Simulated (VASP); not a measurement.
Wanted: the native input for a VASP 6.6.1 run.

```
Task                   : single point
Functional             : PBE
Potentials or basis    : VASP PAW PBE potentials, release 64 (Zn, Au)
Cutoff                 : 520 eV
k mesh                 : 18 × 18 × 16
Occupations            : gaussian, width 0.1 eV
Spin                   : no spin polarisation
Dipole correction      : no
Further INCAR settings : ALGO = Fast; EDIFF = 1e-06; NBANDS = 18
```

The structure of ZnAu lies in POSCAR:

```
ZnAu
1.0
    3.9695925993      0.0000000000      0.0000000000
   -1.9847962996      3.4377680336      0.0000000000
    0.0000000000      0.0000000000      2.8173596407
Zn Au
1 1
Direct
    0.0000000000      0.0000000000      0.0000000000
    0.6666666667      0.3333333333      0.5000000000
```

The input as run:

INCAR

```
PREC = Accurate
ENCUT = 520
EDIFF = 1E-6
ISMEAR = 0
SIGMA = 0.1
LREAL = False
LASPH = True
NELM = 60
ALGO = Fast
ISIF = 2
LWAVE = False
LCHARG = False
GGA = PE
NBANDS = 18
```

KPOINTS

```
Automatic mesh
0
Gamma
  18 18 16
```

Potentials or basis: VASP PAW PBE potentials, release 64 (Zn, Au).

Run with:

```console
$ cat potpaw_PBE.64/Zn/POTCAR potpaw_PBE.64/Au/POTCAR > POTCAR
$ mpirun -np 1 vasp_std > vasp.out
```

It gave:

```
Pressure               : 0.4 GPa
Band gap on the k mesh : zero (an odd number of electrons rules out a gap without spin polarisation)
```

Caveat: spin-orbit coupling is left out, which moves the levels of the heavy elements.

Run time: 3.4 min on 1 thread of Oxide Virtual Turin-like Processor, with other jobs on the host, peak memory 0.32 GiB.
